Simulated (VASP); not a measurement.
# Ga (P6_3/mmc) in VASP: single point with PBE+D3(BJ)

Aim: the single point of Ga with PBE+D3(BJ).

All numbers are computed with VASP 6.6.1; they aren't measurements. Logs are shortened: lines on timing, memory, paths and dates and some standing lists are left out, and cuts for length are marked.

## (1) The cell of the first run

The structure is hexagonal, space group P6_3/mmc (No. 194). The conventional cell has a = 3.004 Å, b = 3.004 Å, c = 9.828 Å, α = 90.00°, β = 90.00°, γ = 120.00°. Within 4.0 Å of Ga (site symmetry -3m) lie 12 Ga at 3.00 to 3.01 Å. Ga (site symmetry -6m2) has 12 Ga at 3.00 to 3.01 Å within 4.0 Å.

This isn't the form of Ga at room conditions, which is orthorhombic.

## (2) Single point, PBE+D3(BJ)

INCAR

```
ALGO = Fast ; EDIFF = 1E-6
ENCUT = 520 ; GGA = PE
ISIF = 2 ; ISMEAR = 0
IVDW = 12 ; LASPH = T
LCHARG = T ; LELF = T
LREAL = F ; LVHAR = T
LWAVE = F ; NBANDS = 34
NELM = 100 ; PREC = Accurate
SIGMA = 0.1
```

KPOINTS

```
k-points
0
Gamma
  6 6 2
```

POSCAR

```
Ga
1.0
    3.0040410666      0.0000000000      0.0000000000
   -1.5020205333      2.6015758776      0.0000000000
    0.0000000000      0.0000000000      9.8279262843
Ga
4
Direct
    0.0000000000      0.0000000000      0.0000000000
    0.3333333333      0.6666666667      0.2500000000
    0.0000000000      0.0000000000      0.5000000000
    0.6666666667      0.3333333333      0.7500000000
```

Potentials or basis: VASP PAW PBE potentials, release 64 (Ga_d).

On the command line:

```sh
$ cat potpaw_PBE.64/Ga_d/POTCAR > POTCAR
$ mpirun -np 1 vasp_std > vasp.out
```

OUTCAR:

```text
EDIFF = 1E-6
   ENCUT = 520
   GGA = PE
   ISIF = 2
   ISMEAR = 0
   IVDW = 12
   LASPH = T
   LREAL = F
   NELM = 100
   PREC = Accurate
 IVDW          = 12

 ion  position               nearest neighbor table
   1  0.000  0.000  0.000-
   2  0.333  0.667  0.250-
   3  0.000  0.000  0.500-
   4  0.667  0.333  0.750-

  LATTYP: Found a hexagonal cell.
 ALAT       =     3.0040410666
 C/A-ratio  =     3.2715685526

  Lattice vectors:

 A1 = (   3.0040410666,   0.0000000000,   0.0000000000)
 A2 = (  -1.5020205333,   2.6015758776,   0.0000000000)
 A3 = (   0.0000000000,   0.0000000000,   9.8279262843)

Analysis of symmetry for initial positions (statically):
=====================================================================
 Subroutine PRICEL returns:
 Original cell was already a primitive cell.

 Routine SETGRP: Setting up the symmetry group for a
 hexagonal supercell.

 Subroutine GETGRP returns: Found 24 space group operations
 (whereof 12 operations were pure point group operations)
 out of a pool of 24 trial point group operations.

The static configuration has the point symmetry D_3d.
 The point group associated with its full space group is D_6h.

Analysis of symmetry for dynamics (positions and initial velocities):
=====================================================================
 Subroutine PRICEL returns:
 Original cell was already a primitive cell.

 Routine SETGRP: Setting up the symmetry group for a
 hexagonal supercell.

 Subroutine GETGRP returns: Found 24 space group operations
 (whereof 12 operations were pure point group operations)
 out of a pool of 24 trial point group operations.

The dynamic configuration has the point symmetry D_3d.
 The point group associated with its full space group is D_6h.

 Subroutine INISYM returns: Found 24 space group operations
 (whereof 12 operations are pure point group operations),
 and found     1 'primitive' translations

----------------------------------------------------------------------------------------

                                     Primitive cell

  volume of cell :      76.8076

  direct lattice vectors                    reciprocal lattice vectors
     3.004041067  0.000000000  0.000000000     0.332884930  0.192191204  0.000000000
    -1.502020533  2.601575878  0.000000000     0.000000000  0.384382408  0.000000000
     0.000000000  0.000000000  9.827926284     0.000000000  0.000000000  0.101750865

  length of vectors
     3.004041067  3.004041067  9.827926284     0.384382408  0.384382408  0.101750865

  position of ions in fractional coordinates (direct lattice)
     0.000000000  0.000000000  0.000000000
     0.333333333  0.666666667  0.250000000
     0.000000000  0.000000000  0.500000000
     0.666666667  0.333333333  0.750000000

  ion indices of the primitive-cell ions
   primitive index   ion index
                 1           1
                 2           2
                 3           3
                 4           4

----------------------------------------------------------------------------------------

 KPOINTS: k-points

Automatic generation of k-mesh.
 Grid dimensions read from file:
 generate k-points for:    6    6    2

 Generating k-lattice:

  Cartesian coordinates                     Fractional coordinates (reciprocal lattice)
     0.055480822  0.032031867  0.000000000     0.166666667  0.000000000  0.000000000
     0.000000000  0.064063735  0.000000000     0.000000000  0.166666667  0.000000000
     0.000000000  0.000000000  0.050875432     0.000000000  0.000000000  0.500000000

  Length of vectors
     0.064063735  0.064063735  0.050875432

  Shift w.r.t. Gamma in fractional coordinates (k-lattice)
     0.000000000  0.000000000  0.000000000

 Subroutine IBZKPT returns following result:
 ===========================================

 Found     14 irreducible k-points:

 Following reciprocal coordinates:
            Coordinates               Weight
  0.000000  0.000000  0.000000      1.000000
  0.166667  0.000000  0.000000      6.000000
  0.333333 -0.000000  0.000000      6.000000
  0.500000  0.000000  0.000000      3.000000
  0.166667  0.166667  0.000000      6.000000
  0.333333  0.166667  0.000000     12.000000
  0.333333  0.333333  0.000000      2.000000
  0.000000  0.000000  0.500000      1.000000
  0.166667  0.000000  0.500000      6.000000
  0.333333 -0.000000  0.500000      6.000000
  0.500000  0.000000  0.500000      3.000000
  0.166667  0.166667  0.500000      6.000000
  0.333333  0.166667  0.500000     12.000000
  0.333333  0.333333  0.500000      2.000000
   k-points           NKPTS =     14   k-points in BZ     NKDIM =     14   number of bands    NBANDS=     34
   number of dos      NEDOS =    301   number of ions     NIONS =      4
   total plane-waves  NPLWV =  46080
   dimension x,y,z NGX =    24 NGY =   24 NGZ =   80
   dimension x,y,z NGXF=    48 NGYF=   48 NGZF=  160
   ions per type =               4
   NGX,Y,Z   is equivalent  to a cutoff of  13.28, 13.28, 13.53 a.u.
   NGXF,Y,Z  is equivalent  to a cutoff of  26.56, 26.56, 27.07 a.u.
 SYSTEM =  unknown system
   PREC   = accura    normal or accurate (medium, high low for compatibility)
   ISTART =      0    job   : 0-new  1-cont  2-samecut
   ICHARG =      2    charge: 1-file 2-atom 10-const
   ISPIN  =      1    spin polarized calculation?
   LNONCOLLINEAR =      F non collinear calculations
   LSORBIT =      F    spin-orbit coupling
   LASPH  =      T    aspherical Exc in radial PAW
   ENCUT  =  520.0 eV  38.22 Ry    6.18 a.u.   5.59  5.59 18.27*2*pi/ulx,y,z
   NELM   =    100;   NELMIN=  2; NELMDL= -5     # of ELM steps
   EDIFF  = 0.1E-05   stopping-criterion for ELM
   LREAL  =      F    real-space projection
   EDIFFG = 0.1E-04   stopping-criterion for IOM
   NSW    =      0    number of steps for IOM
   IBRION =     -1    ionic relax: 0-MD 1-quasi-New 2-CG
   NFREE  =      0    steps in history (QN), initial steepest desc. (CG)
   ISIF   =      2    stress and relaxation
   ISYM   =      2    0-nonsym 1-usesym 2-fastsym
   POTIM  = 0.5000    time-step for ionic-motion
   TEBEG  =    0.0;   TEEND  =   0.0 temperature during run
   PSTRESS=    0.0 pullay stress
   NELECT =      52.0000    total number of electrons
   NUPDOWN=      -1.0000    fix difference up-down
   EMIN   =  10.00;   EMAX   =-10.00  energy-range for DOS
   EFERMI =   0.00;   METHOD = LEGACY
   ISMEAR =     0;   SIGMA  =   0.10  broadening in eV -4-tet -1-fermi 0-gaus
   EFERMI_NEDOS =   21; number of points for ismear=-14 and -15
   IALGO  =     68    algorithm
   IMIX   =      4    mixing-type and parameters
     AMIX     =   0.40;   BMIX     =  1.00
     AMIX_MAG =   1.60;   BMIX_MAG =  1.00
  volume/ion in A,a.u.               =      19.20       129.58
  Fermi-wavevector in a.u.,A,eV,Ry     =   1.437500  2.716481 28.115165  2.066406
  Thomas-Fermi vector in A             =   2.556571
   LORBIT       =      0    0 simple, 1 ext, 2 COOP (PROOUT), +10 PAW based schemes
   GGA     = PE    functional components
   LHFCALC =     F    Hartree Fock is set to
   AEXX    =    0.0000 exact exchange contribution
   IVDW    =    12    specifies the selected vdW correction
   LEPSILON=     F    determine dielectric tensor
   LRPA    =     F    only Hartree local field effects (RPA)
 non-spin polarized calculation
 RMM-DIIS sequential band-by-band and
 Gauss-broadening in eV      SIGMA  =   0.10
  energy-cutoff  :      520.00
  volume of cell :       76.81
 maximum number of plane-waves:      2090
 NGX is ok and might be reduce to    24
   NGX = 11   NGY = 11   NGZ = 37

 number of electron      51.9999997 magnetization

 Free energy of the ion-electron system (eV)
  ---------------------------------------------------
  ext. energy  EPLUGINS =         0.00000000
  ---------------------------------------------------
  free energy    TOTEN  =       -11.66781387 eV

  energy without entropy =      -11.66108695  energy(sigma->0) =      -11.66445041

 E-fermi :   5.3242     XC(G=0): -10.9353

 val. band max:        5.2258050123   @ k =   0.1667   0.0000   0.5000
 cond. band min:       5.3248407177   @ k =   0.3333   0.3333   0.5000
 fundamental gap:      0.0990357054
 Fermi energy:         5.3242474297

 k-point     1 :       0.0000    0.0000    0.0000
  band No.  band energies     occupation
      1      -9.5723      2.00000
      2      -9.5389      2.00000
      3      -9.5175      2.00000
      4      -9.5017      2.00000
      5      -9.5017      2.00000
      6      -9.5009      2.00000
[... 26 lines left out ...]
     33      16.7377      0.00000
     34      17.2950      0.00000

 k-point     2 :       0.1667    0.0000    0.0000
  band No.  band energies     occupation
      1      -9.5593      2.00000
      2      -9.5356      2.00000
      3      -9.5286      2.00000
      4      -9.5032      2.00000
      5      -9.4957      2.00000
      6      -9.4823      2.00000
[... 26 lines left out ...]
     33      14.4266      0.00000
     34      14.6752      0.00000

 k-point     3 :       0.3333   -0.0000    0.0000
  band No.  band energies     occupation
      1      -9.6151      2.00000
      2      -9.5757      2.00000
      3      -9.5638      2.00000
      4      -9.5549      2.00000
      5      -9.5280      2.00000
      6      -9.4937      2.00000
[... 26 lines left out ...]
     33      12.5435      0.00000
     34      12.5901      0.00000
[... 334 lines left out ...]
 k-point    13 :       0.3333    0.1667    0.5000
  band No.  band energies     occupation
      1      -9.5820      2.00000
      2      -9.5820      2.00000
      3      -9.5447      2.00000
      4      -9.5447      2.00000
      5      -9.5184      2.00000
      6      -9.5184      2.00000
[... 26 lines left out ...]
     33      10.1526      0.00000
     34      10.1529      0.00000

 k-point    14 :       0.3333    0.3333    0.5000
  band No.  band energies     occupation
      1      -9.5756      2.00000
      2      -9.5756      2.00000
      3      -9.5195      2.00000
      4      -9.5195      2.00000
      5      -9.4678      2.00000
      6      -9.4678      2.00000
[... 26 lines left out ...]
     33      11.4368      0.00000
     34      11.4371      0.00000

------------------------ aborting loop because EDIFF is reached ----------------------------------------

 Edisp (eV)   -1.19319

 E8    (eV) :    -0.5571

  FORCE on cell =-STRESS in cart. coord.  units (eV):
  Direction    XX          YY          ZZ          XY          YZ          ZX
  --------------------------------------------------------------------------------------
  -------------------------------------------------------------------------------------
  Total      -2.22599    -2.22599    -0.86074     0.00000     0.00000     0.00000
  in kB     -46.43320   -46.43320   -17.95463     0.00000     0.00000     0.00000
  external pressure =      -36.94 kB  Pullay stress =        0.00 kB

 VOLUME and BASIS-vectors are now :
 -----------------------------------------------------------------------------
  energy-cutoff  :      520.00
  volume of cell :       76.81
      direct lattice vectors                 reciprocal lattice vectors
     3.004041067  0.000000000  0.000000000     0.332884930  0.192191204  0.000000000
    -1.502020533  2.601575878  0.000000000     0.000000000  0.384382408  0.000000000
     0.000000000  0.000000000  9.827926284     0.000000000  0.000000000  0.101750865

 POSITION                                       TOTAL-FORCE (eV/Angst)
 -----------------------------------------------------------------------------------
      0.00000      0.00000      0.00000         0.000000      0.000000     -0.000000
     -0.00000      1.73438      2.45698         0.000000     -0.000000      0.000000
      0.00000      0.00000      4.91396         0.000000      0.000000     -0.000000
      1.50202      0.86719      7.37094        -0.000000      0.000000     -0.000000
 -----------------------------------------------------------------------------------
    total drift:                               -0.000000      0.000000     -0.000000

  FREE ENERGIE OF THE ION-ELECTRON SYSTEM (eV)
  ---------------------------------------------------
  free  energy   TOTEN  =       -12.8610042018 eV

  energy  without entropy=      -12.8542772866  energy(sigma->0) =      -12.85764074
```

Wall time 20 s (1 thread of Intel Xeon 6975P-C (Granite Rapids), shared host); peak memory 0.21 GiB.

What came out:

```yaml
Free_energy: -12.8610 eV
Pressure: -3.7 GPa
Band_gap_on_the_k_mesh: zero (bands 26 and 27 overlap by 5.40 eV)
Dispersion_energy_per_atom: -0.298 eV
```

Stress tensor (GPa, compression positive):
```
-4.64  0.00  0.00
 0.00 -4.64  0.00
 0.00  0.00 -1.80
```

Levels at points of the mesh, in eV from the Fermi level:
```
           k point  band 22  band 23  band 24  band 25  band 26  band 27  band 28  band 29  band 30  band 31
(0.00, 0.00, 0.00)    -9.25    -9.23    -4.89    -3.82     3.59     3.60     9.71     9.71    10.54    10.55
(0.50, 0.00, 0.00)    -5.01    -3.93    -3.41    -3.38    -3.13     0.48     0.60     1.60     2.56     4.97
(0.00, 0.00, 0.50)   -10.45    -7.24    -7.24    -0.71    -0.71     8.45     8.45     9.97     9.97     9.97
(0.50, 0.00, 0.50)    -5.06    -4.39    -4.39    -1.73    -1.73    -1.30    -1.30     4.15     4.15     5.39
```

Caveat: the k points lie up to 0.40 Å⁻¹ apart, too coarse for converged energies and pressures of a metal.
